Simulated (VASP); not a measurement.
# Li2S (P1) in VASP: further runs

The runs below take Li2S through single point, with PBE.

All numbers are computed with VASP 6.6.1; they aren't measurements. Logs are shortened: lines on timing, memory, paths and dates and some standing lists are left out, and cuts for length are marked.

## (1) The cell of the first run

The typed cell holds 3 atoms: a = 4.047 Å, b = 4.064 Å, c = 4.006 Å, α = 61.20°, β = 60.08°, γ = 59.70°.

## (2) Single point, PBE

INCAR

```
SYSTEM = Li2S
  PREC = Accurate
  ENCUT = 750
  EDIFF = 1E-6
  ISMEAR = 0
  SIGMA = 0.01
  LREAL = .False.
  LASPH = .True.
  NELM = 120
  ALGO = Normal
  ISIF = 2
  LWAVE = .False.
  LCHARG = .False.
  GGA = PE
  NBANDS = 13
  GGA_COMPAT = .False.
```

KPOINTS

```
Automatic mesh
0
Gamma
  4 4 4
  0 0 0
```

POSCAR

```
Li2S
1.0
    0.0006911481      2.8432430037      2.8796635030
    2.8336069970     -0.0325941432      2.9129487943
    2.8112999421      2.8542112234     -0.0102770716
Li S
2 1
Direct
    0.2144700000      0.2740400000      0.2569000000
    0.7345200000      0.7468200000      0.7911200000
    0.0220700000      0.0121600000      0.0014900000
```

Potentials or basis: VASP PAW PBE potentials, release 64 (Li_sv, S).

Started as:

```console
> cat potpaw_PBE.64/Li_sv/POTCAR potpaw_PBE.64/S/POTCAR > POTCAR
> mpirun -np 1 vasp_std > vasp.out
```

OUTCAR:

```text
SYSTEM = Li2S
   PREC = Accurate
   ENCUT = 750
   EDIFF = 1E-6
   ISMEAR = 0
   LREAL = .False.
   LASPH = .True.
   NELM = 120
   ISIF = 2
   GGA = PE

 ion  position               nearest neighbor table
   1  0.214  0.274  0.257-   3 2.34   3 2.47   3 2.48   3 2.66
   2  0.735  0.747  0.791-   3 2.35   3 2.45   3 2.52   3 2.61
   3  0.022  0.012  0.001-   1 2.34   2 2.35   2 2.45   1 2.47   1 2.48   2 2.52   2 2.61   1 2.66

  Warning from LATTYP: Got some problem with cell dimensions!
  Tried to take original basis but could not verify dimensions!
  LATTYP: Found a triclinic cell.
 ALAT       =     4.0062494543
 B/A-ratio  =     1.4088748542
 C/A-ratio  =     1.0101188280
 COS(alpha) =     0.0003795390
 COS(beta)  =     0.4988492476
 COS(gamma) =     0.6989775083

  Lattice vectors:

 A1 = (  -2.8112999421,  -2.8542112234,   0.0102770716)
 A2 = (  -5.6442157910,   0.0216259235,  -0.0230082197)
 A3 = (  -0.0006911481,  -2.8432430037,  -2.8796635030)

Analysis of symmetry for initial positions (statically):
=====================================================================
 Subroutine PRICEL returns:
 Original cell was already a primitive cell.

 Routine SETGRP: Setting up the symmetry group for a
 triclinic supercell.

 Subroutine GETGRP returns: Found  1 space group operations
 (whereof  1 operations were pure point group operations)
 out of a pool of  2 trial point group operations.

The static configuration has the point symmetry C_1 .

Analysis of symmetry for dynamics (positions and initial velocities):
=====================================================================
 Subroutine PRICEL returns:
 Original cell was already a primitive cell.

 Routine SETGRP: Setting up the symmetry group for a
 triclinic supercell.

 Subroutine GETGRP returns: Found  1 space group operations
 (whereof  1 operations were pure point group operations)
 out of a pool of  2 trial point group operations.

The dynamic configuration has the point symmetry C_1 .

 Subroutine INISYM returns: Found  1 space group operations
 (whereof  1 operations are pure point group operations),
 and found     1 'primitive' translations

----------------------------------------------------------------------------------------

                                     Primitive cell

  volume of cell :      46.9146

  direct lattice vectors                    reciprocal lattice vectors
     0.000691148  2.843243004  2.879663503    -0.177212049  0.175175536  0.174345323
     2.833606997 -0.032594143  2.912948794     0.175817002 -0.172560381  0.170335728
     2.811299942  2.854211223 -0.010277072     0.178538826  0.173886544 -0.171730168

  length of vectors
     4.046788004  4.063946563  4.006249454     0.304116540  0.299504530  0.302661350

  position of ions in fractional coordinates (direct lattice)
     0.214470000  0.274040000  0.256900000
     0.734520000  0.746820000  0.791120000
     0.022070000  0.012160000  0.001490000

  ion indices of the primitive-cell ions
   primitive index   ion index
                 1           1
                 2           2
                 3           3

----------------------------------------------------------------------------------------

 KPOINTS: Automatic mesh

Automatic generation of k-mesh.
 Grid dimensions read from file:
 generate k-points for:    4    4    4

 Generating k-lattice:

  Cartesian coordinates                     Fractional coordinates (reciprocal lattice)
    -0.044303012  0.043793884  0.043586331     0.250000000  0.000000000  0.000000000
     0.043954251 -0.043140095  0.042583932     0.000000000  0.250000000  0.000000000
     0.044634707  0.043471636 -0.042932542     0.000000000  0.000000000  0.250000000

  Length of vectors
     0.076029135  0.074876133  0.075665338

  Shift w.r.t. Gamma in fractional coordinates (k-lattice)
     0.000000000  0.000000000  0.000000000

 Subroutine IBZKPT returns following result:
 ===========================================

 Found     36 irreducible k-points:

 Following reciprocal coordinates:
            Coordinates               Weight
  0.000000  0.000000  0.000000      1.000000
  0.250000  0.000000  0.000000      2.000000
  0.500000  0.000000  0.000000      1.000000
 -0.000000  0.250000 -0.000000      2.000000
  0.250000  0.250000  0.000000      2.000000
  0.500000  0.250000  0.000000      2.000000
[... 16 lines left out ...]
  0.000000 -0.250000  0.250000      2.000000
  0.250000 -0.250000  0.250000      2.000000
 [... further k-points ...]
   k-points           NKPTS =     36   k-points in BZ     NKDIM =     36   number of bands    NBANDS=     13
   number of dos      NEDOS =    301   number of ions     NIONS =      3
   total plane-waves  NPLWV =  46656
   dimension x,y,z NGX =    36 NGY =   36 NGZ =   36
   dimension x,y,z NGXF=    72 NGYF=   72 NGZF=   72
   ions per type =               2   1
   NGX,Y,Z   is equivalent  to a cutoff of  14.79, 14.73, 14.94 a.u.
   NGXF,Y,Z  is equivalent  to a cutoff of  29.58, 29.45, 29.88 a.u.
 SYSTEM =  Li2S
   PREC   = accura    normal or accurate (medium, high low for compatibility)
   ISTART =      0    job   : 0-new  1-cont  2-samecut
   ICHARG =      2    charge: 1-file 2-atom 10-const
   ISPIN  =      1    spin polarized calculation?
   LNONCOLLINEAR =      F non collinear calculations
   LSORBIT =      F    spin-orbit coupling
   LASPH  =      T    aspherical Exc in radial PAW
   ENCUT  =  750.0 eV  55.12 Ry    7.42 a.u.   9.04  9.07  8.95*2*pi/ulx,y,z
   NELM   =    120;   NELMIN=  2; NELMDL= -5     # of ELM steps
   EDIFF  = 0.1E-05   stopping-criterion for ELM
   LREAL  =      F    real-space projection
   EDIFFG = 0.1E-04   stopping-criterion for IOM
   NSW    =      0    number of steps for IOM
   IBRION =     -1    ionic relax: 0-MD 1-quasi-New 2-CG
   NFREE  =      0    steps in history (QN), initial steepest desc. (CG)
   ISIF   =      2    stress and relaxation
   ISYM   =      2    0-nonsym 1-usesym 2-fastsym
   POTIM  = 0.5000    time-step for ionic-motion
   TEBEG  =    0.0;   TEEND  =   0.0 temperature during run
   PSTRESS=    0.0 pullay stress
   NELECT =      12.0000    total number of electrons
   NUPDOWN=      -1.0000    fix difference up-down
   EMIN   =  10.00;   EMAX   =-10.00  energy-range for DOS
   EFERMI =   0.00;   METHOD = LEGACY
   ISMEAR =     0;   SIGMA  =   0.01  broadening in eV -4-tet -1-fermi 0-gaus
   EFERMI_NEDOS =   21; number of points for ismear=-14 and -15
   IALGO  =     38    algorithm
   IMIX   =      4    mixing-type and parameters
     AMIX     =   0.40;   BMIX     =  1.00
     AMIX_MAG =   1.60;   BMIX_MAG =  1.00
  volume/ion in A,a.u.               =      15.64       105.53
  Fermi-wavevector in a.u.,A,eV,Ry     =   1.039200  1.963803 14.693432  1.079937
  Thomas-Fermi vector in A             =   2.173719
   LORBIT       =      0    0 simple, 1 ext, 2 COOP (PROOUT), +10 PAW based schemes
   GGA     = PE    functional components
   LHFCALC =     F    Hartree Fock is set to
   AEXX    =    0.0000 exact exchange contribution
   IVDW    =     0    specifies the selected vdW correction
   LEPSILON=     F    determine dielectric tensor
   LRPA    =     F    only Hartree local field effects (RPA)
 non-spin polarized calculation
 Gauss-broadening in eV      SIGMA  =   0.01
  energy-cutoff  :      750.00
  volume of cell :       46.91
 maximum number of plane-waves:      2203
   NGX = 19   NGY = 19   NGZ = 17

 number of electron      12.0000000 magnetization

 Free energy of the ion-electron system (eV)
  ---------------------------------------------------
  ext. energy  EPLUGINS =         0.00000000
  ---------------------------------------------------
  free energy    TOTEN  =       -11.91202522 eV

  energy without entropy =      -11.91202522  energy(sigma->0) =      -11.91202522

 E-fermi :   1.5625     XC(G=0):  -8.4448

 val. band max:        1.4903616516   @ k =   0.0000   0.0000   0.0000
 cond. band min:       4.6946512746   @ k =   0.0000   0.5000   0.5000
 fundamental gap:      3.2042896229
 Fermi energy:         1.5624675627

 k-point     1 :       0.0000    0.0000    0.0000
  band No.  band energies     occupation
      1     -42.8298      2.00000
      2     -42.7871      2.00000
      3      -9.6031      2.00000
      4       1.2359      2.00000
      5       1.3448      2.00000
      6       1.4904      2.00000
      7       5.5484      0.00000
      8       7.4963      0.00000
      9       7.7012      0.00000
     10       7.8348      0.00000
     11      12.1649      0.00000
     12      12.6468      0.00000
     13      13.4202      0.00000

 k-point     2 :       0.2500    0.0000    0.0000
  band No.  band energies     occupation
      1     -42.8233      2.00000
      2     -42.7928      2.00000
      3      -9.4013      2.00000
      4      -0.2551      2.00000
      5       0.9557      2.00000
      6       1.1784      2.00000
      7       6.6577      0.00000
      8       7.9606      0.00000
      9       8.2216      0.00000
     10       8.8471      0.00000
     11      11.1277      0.00000
     12      11.3616      0.00000
     13      14.2109      0.00000

 k-point     3 :       0.5000    0.0000    0.0000
  band No.  band energies     occupation
      1     -42.8110      2.00000
      2     -42.8044      2.00000
      3      -9.1709      2.00000
      4      -1.4296      2.00000
      5       0.7202      2.00000
      6       0.9694      2.00000
      7       7.3613      0.00000
      8       7.6386      0.00000
      9       8.1475      0.00000
     10       9.6447      0.00000
     11      14.0760      0.00000
     12      14.1410      0.00000
     13      14.3299      0.00000
[... 305 lines left out ...]
 k-point    23 :       0.0000   -0.2500    0.2500
  band No.  band energies     occupation
      1     -42.8168      2.00000
      2     -42.7987      2.00000
      3      -9.2048      2.00000
      4      -0.8194      2.00000
      5       0.0749      2.00000
      6       0.8213      2.00000
      7       7.2939      0.00000
      8       8.1450      0.00000
      9       9.2613      0.00000
     10       9.8788      0.00000
     11      10.4356      0.00000
     12      13.2048      0.00000
     13      14.9054      0.00000

 k-point    24 :       0.2500   -0.2500    0.2500
  band No.  band energies     occupation
      1     -42.8127      2.00000
      2     -42.8025      2.00000
      3      -9.1427      2.00000
      4      -0.9824      2.00000
      5       0.0278      2.00000
      6       0.5560      2.00000
      7       6.3284      0.00000
      8       8.9644      0.00000
      9       9.4678      0.00000
     10      10.1174      0.00000
     11      12.3100      0.00000
     12      13.7278      0.00000
     13      14.5811      0.00000

 [... further k-points ...]
[... 5 lines left out ...]
  --------------------------------------------------------------------------------------
  -------------------------------------------------------------------------------------
  Total        0.3125489      0.0973352     -0.2807000      0.0347425      0.3138293     -0.0225580
  in kB       10.6738318      3.3240854     -9.5861608      1.1864889     10.7175579     -0.7703758
  external PRESSURE =       1.4705855 kB  Pullay stress =       0.0000000 kB

 VOLUME and BASIS-vectors are now :
 -----------------------------------------------------------------------------
  energy-cutoff  :      750.00
  volume of cell :       46.91
      direct lattice vectors                 reciprocal lattice vectors
     0.000691148  2.843243004  2.879663503    -0.177212049  0.175175536  0.174345323
     2.833606997 -0.032594143  2.912948794     0.175817002 -0.172560381  0.170335728
     2.811299942  2.854211223 -0.010277072     0.178538826  0.173886544 -0.171730168

 POSITION                                       TOTAL-FORCE (eV/Angst)
 -----------------------------------------------------------------------------------
      1.49889      1.33411      1.41323         0.063065      0.376378      0.208893
      4.34078      4.32210      4.28249        -0.162063     -0.058030      0.286225
      0.03866      0.06661      0.09896         0.098998     -0.318348     -0.495118
 -----------------------------------------------------------------------------------
    total drift:                                0.000137     -0.000211      0.000286

  FREE ENERGIE OF THE ION-ELECTRON SYSTEM (eV)
  ---------------------------------------------------
  free  energy   TOTEN  =       -11.9120252204 eV

  energy  without entropy=      -11.9120252204  energy(sigma->0) =      -11.91202522
```

Run time: 70 s. Hardware: 1 thread of Intel Xeon 8259CL, shared host; peak memory 0.21 GiB.

Results:

```
Free energy            : -11.9120 eV
Pressure               : 0.1 GPa
Largest force          : 0.597 eV/Å
Band gap on the k mesh : 3.20 eV, indirect (least direct gap 4.06 eV)
```

Forces on the atoms (eV/Å):
```
Li   0.063  0.376  0.209
Li  -0.162 -0.058  0.286
S    0.099 -0.318 -0.495
```

Caveat: the k points lie up to 0.48 Å⁻¹ apart. Expect the measured gap to be larger: semilocal functionals such as PBE lack the derivative discontinuity.

## (3) Single point, PBE

This run uses another cell than the first one, of 15.48 Å³/atom, 0.990 times its volume.

INCAR

```
PREC = Accurate
ENCUT = 750
EDIFF = 1E-6
ISMEAR = 0
SIGMA = 0.01
LREAL = F
LASPH = T
NELM = 120
ALGO = Normal
ISIF = 2
LWAVE = F
LCHARG = F
GGA = PE
NBANDS = 13
GGA_COMPAT = F
```

KPOINTS

```
regular mesh
0
Gamma
  4 4 4
```

POSCAR

```
Li2S
1.0
    0.0006888481      2.8337812266      2.8700805253
    2.8241772867     -0.0324856760      2.9032550494
    2.8019444654      2.8447129461     -0.0102428714
Li S
2 1
Direct
    0.2144700000      0.2740400000      0.2569000000
    0.7345200000      0.7468200000      0.7911200000
    0.0220700000      0.0121600000      0.0014900000
```

Potentials or basis: VASP PAW PBE potentials, release 64 (Li_sv, S).

Started as:

```console
> cat potpaw_PBE.64/Li_sv/POTCAR potpaw_PBE.64/S/POTCAR > POTCAR
> mpirun -np 1 vasp_std > vasp.out
```

Run time: 61 s. Hardware: 1 thread of Intel Xeon 8259CL, shared host; peak memory 0.21 GiB.

The run converged. Its results:

- Free energy: -11.9107 eV
- Pressure: 0.6 GPa
- Largest force: 0.618 eV/Å
- Band gap on the k mesh: 3.20 eV, indirect (least direct gap 4.11 eV)

Forces in eV/Å, atoms in the order of the input:
```
Li   0.066  0.385  0.217
Li  -0.168 -0.057  0.295
S    0.103 -0.329 -0.513
```

Stress tensor (GPa, compression positive):
```
 1.49  0.12 -0.04
 0.12  0.75  1.11
-0.04  1.11 -0.56
```

Levels at points of the mesh, in eV from the valence-band top:
| k point | band 4 | band 5 | band 6 | band 7 | band 8 | band 9 |
| --- | --- | --- | --- | --- | --- | --- |
| (0.00, 0.00, 0.00) | -0.26 | -0.15 | 0.00 | 4.11 | 6.01 | 6.22 |
| (0.50, 0.00, 0.00) | -2.95 | -0.78 | -0.53 | 5.91 | 6.15 | 6.67 |
| (0.00, 0.50, 0.00) | -2.98 | -0.68 | -0.43 | 5.86 | 6.54 | 6.82 |
| (0.50, 0.50, 0.00) | -2.32 | -1.50 | -1.42 | 3.35 | 6.97 | 10.82 |
| (0.00, 0.00, 0.50) | -2.95 | -0.74 | -0.56 | 5.94 | 6.28 | 6.49 |
| (0.50, 0.00, 0.50) | -2.27 | -1.63 | -1.37 | 3.27 | 6.86 | 10.73 |
| (0.00, 0.50, 0.50) | -2.21 | -1.61 | -1.51 | 3.20 | 6.74 | 10.83 |
| (0.50, 0.50, 0.50) | -2.97 | -0.73 | -0.51 | 5.83 | 6.42 | 6.74 |

Caveat: the k points lie up to 0.48 Å⁻¹ apart. A k mesh can miss the band edges.
